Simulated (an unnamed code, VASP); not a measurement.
# KMoC in VASP and in the unnamed code

```xyz
6
Lattice="3.9477 0.0000 0.0000 0.0000 3.9477 0.0000 0.0000 0.0000 6.9474" Properties=species:S:1:pos:R:3 pbc="T T T"
K     1.9738    0.0000    1.4277
K     0.0000    1.9738    5.5197
Mo    1.9738    0.0000    4.5054
Mo    0.0000    1.9738    2.4420
C     0.0000    0.0000    0.0000
C     1.9738    1.9738    0.0000
```

Alike in both runs: task single point; functional PBE; k mesh 4 × 4 × 4; occupations gaussian, width 0.1 eV; no spin polarisation.

|  | VASP | unnamed code |
| --- | --- | --- |
| version | VASP 6.6.1 | unnamed code |
| potentials or method | VASP PAW PBE potentials, release 64 (K_sv, Mo_sv, C) | scalar-relativistic, plane waves, PAW |
| plane-wave cutoff (eV) | 520 | 420 |
| valence electrons in the cell | 54 | 54 |

|  | VASP | unnamed code | unnamed code less VASP |
| --- | --- | --- | --- |
| gap on the k mesh at the Fermi level (eV) | none | none | - |
| pressure (GPa) | -1.1 | -1.6 | -0.54 |
| traceless stress, the component that is largest in VASP (GPa) | -8.09 | -8.05 | +0.033 |
| rms of the force components (eV/Å) | 0.373 | 0.353 | -0.0200 |

Atom by atom the forces differ by 0.020 eV/Å (rms over components). A gap of «none» marks a metal or a gap that the smearing closes.

The k mesh is coarse, so the values compare programs but aren't converged.

Time and hardware:

- unnamed code: 3.3 s of wall time on 1 thread of an Arm Neoverse V2, started by `dft run input.yaml --threads 1 --pin off --max-ram 2560MiB --backend cpu --events-out ev --progress --plain --runs-dir out`.

Each run was timed once on a host shared with other jobs, which can slow it. A time includes anything else that the run computed. The unnamed code was a development build.
